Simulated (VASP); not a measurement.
# C: single point with PBE+D3(BJ)

Crystal: C.

```
CELL_PARAMETERS angstrom
0.00000 2.16218 3.44260
1.24900 0.00000 3.44260
1.24900 2.16218 0.00000
ATOMIC_POSITIONS crystal
C 0.16670 0.83330 0.16670
C 0.83330 0.16670 0.83330
```

```
Program             : VASP 6.6.1
Task                : single point
Functional          : PBE
Dispersion          : D3(BJ)
Potentials or basis : VASP PAW PBE potentials, release 64 (C)
Cutoff              : 520 eV
k mesh              : 16 × 16 × 16
Occupations         : gaussian, width 0.03 eV
Spin                : no spin polarisation
```

| Item | Value |
| --- | --- |
| Pressure | -10.1 GPa |
| Largest force | 0.021 eV/Å |
| Dispersion energy per atom | -0.150 eV |

Forces in eV/Å, atoms in the order of the input:
```
C    0.000 -0.021  0.000
C    0.000  0.021  0.000
```

Stress tensor (GPa, compression positive):
```
-14.92   0.00   0.00
  0.00 -15.12   0.00
  0.00   0.00  -0.26
```

Wall time 70 s on 1 thread of Intel(R) Xeon(R) 6975P-C (Granite Rapids), on a shared host, peak memory 0.22 GiB.

Caveat: the stress differs along the axes, from -15 to -0 GPa.
